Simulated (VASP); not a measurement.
CoSi12N16 (a cell with a defect), 29 atoms in the cell. The cell holds a defect, 29 atoms: a = 7.663 Å, b = 7.663 Å, c = 5.852 Å, α = 90.00°, β = 90.00°, γ = 120.00°. 

```yaml
Program: VASP 6.6.1
Task: single point
Functional: PBE
Potentials_or_basis: VASP PAW PBE potentials, release 64 (Si, N, Co)
Cutoff: 520 eV
k_mesh: 1 × 1 × 1
Occupations: fermi-dirac, width 0.01 eV
Spin: collinear spin, ferromagnetic start
Starting_moments: "[0.0, 0.0, 0.0, 0.0, 0.0, 0.0, 0.0, 0.0, 0.0, 0.0, -0.01, 0.0, 0.0, 0.0, 0.0, 0.0, 0.01, 0.0, 0.0, 0.0, 0.0, 0.0, 0.0, 0.0, 0.01, 0.0, 0.0, 0.0, 1.19] μB"
Fixed_moment: 1 μB
Dipole_correction: no
Further_INCAR_settings: ALGO = Normal; EDIFF = 1e-06; NBANDS = 92
```

Potentials or basis: VASP PAW PBE potentials, release 64 (Si, N, Co).

Command:

```sh
$ cat potpaw_PBE.64/Si/POTCAR potpaw_PBE.64/N/POTCAR potpaw_PBE.64/Co/POTCAR > POTCAR
$ mpirun -np 1 vasp_gam > vasp.out
```

Hardware: 1 thread of Intel Xeon 8481C (shared host).

Task: Estimate the wall time of this run.

Result: It took 2.7 min on 1 thread of Intel Xeon 8481C (shared host), peak memory 0.55 GiB. Counts: scf iterations 21, k points 1.
